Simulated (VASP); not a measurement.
Set up this calculation in VASP 6.6.1, as the native input.

* Task: single point
* Functional: PBE
* Dispersion: D3(BJ)
* Potentials or basis: VASP PAW PBE potentials, release 64 (Si, Ge_d)
* Cutoff: 410 eV
* k mesh: 9 × 9 × 1
* Occupations: gaussian, width 0.1 eV
* Spin: no spin polarisation
* Dipole correction: yes
* Further INCAR settings: ALGO = Normal; EDIFF = 1e-06; NBANDS = 26; NELMDL = -8

The structure of SiGe lies in POSCAR:

```
SiGe
1.0
    3.9206516688      0.0000000000      0.0000000000
   -1.9603258344      3.3953839446      0.0000000000
    0.0000000000      0.0000000000     18.6760188852
Si Ge
2 2
Direct
    0.3333333333      0.6666666667      0.2724354411
    0.0000000000      1.0000000000      0.5057833226
    0.6666666667      0.3333333333      0.2409507094
    0.3333333333      0.6666666667      0.4742985910
```

The input as run:

INCAR

```
  PREC = Accurate
  ENCUT = 410
  EDIFF = 1E-6
  ISMEAR = 0
  SIGMA = 0.1
  LREAL = F
  LASPH = T
  NELM = 120
  ALGO = Normal
  ISIF = 2
  LWAVE = F
  LCHARG = F
  LDIPOL = T
  IDIPOL = 3
  DIPOL = 0.5 0.5 0.373
  GGA = PE
  IVDW = 12
  NBANDS = 26
  GGA_COMPAT = F
  NELMDL = -8
```

KPOINTS

```
regular mesh
0
Gamma
  9 9 1
```

Potentials or basis: VASP PAW PBE potentials, release 64 (Si, Ge_d).

Command:

```console
$ cat potpaw_PBE.64/Si/POTCAR potpaw_PBE.64/Ge_d/POTCAR > POTCAR
$ mpirun -np 1 vasp_std > vasp.out
```

It gave:

```
Largest force              : 0.314 eV/Å
Band gap on the k mesh     : 0.02 eV
Dispersion energy per atom : -0.226 eV
```

Caveat: semilocal functionals underestimate gaps, and a narrow one can read as zero.

Run time: 100 s on 1 thread of Intel Xeon 8481C, on a shared host, peak memory 0.32 GiB.
